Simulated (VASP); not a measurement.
Hf7NO16 (a cell with a defect), 24 atoms in the cell. The cell holds a defect, 24 atoms: a = 7.471 Å, b = 6.784 Å, c = 7.336 Å, α = 63.75°, β = 65.72°, γ = 61.72°. 

- Program: VASP 6.6.1
- Task: single point
- Functional: PBE
- Potentials or basis: VASP PAW PBE potentials, release 64 (Hf_pv, N, O)
- Cutoff: 520 eV
- k mesh: 1 × 1 × 1, shifted
- Occupations: gaussian, width 0.01 eV
- Spin: collinear spin, ferromagnetic start
- Starting moments: [0.0, 0.0, 0.0, 0.0, 0.01, 0.0, 0.0, 0.27, 0.01, 0.01, 0.0, 0.0, 0.0, 0.01, 0.01, 0.0, 0.0, 0.09, 0.0, 0.14, 0.0, 0.01, 0.1, 0.0] μB
- Fixed moment: 1 μB
- Dipole correction: no
- Further INCAR settings: ALGO = Normal; EDIFF = 1e-06; NBANDS = 108

Potentials or basis: VASP PAW PBE potentials, release 64 (Hf_pv, N, O).

The run is started by

```sh
$ cat potpaw_PBE.64/Hf_pv/POTCAR potpaw_PBE.64/N/POTCAR potpaw_PBE.64/O/POTCAR > POTCAR
$ mpirun -np 1 vasp_std > vasp.out
```

Hardware: 1 thread of Intel Xeon 8481C (shared host).

Problem. Estimate the wall time of this run.

Solution. It took 5.3 min on 1 thread of Intel Xeon 8481C, with other jobs on the host, peak memory 0.55 GiB. Counts: scf iterations 17, k points 2.
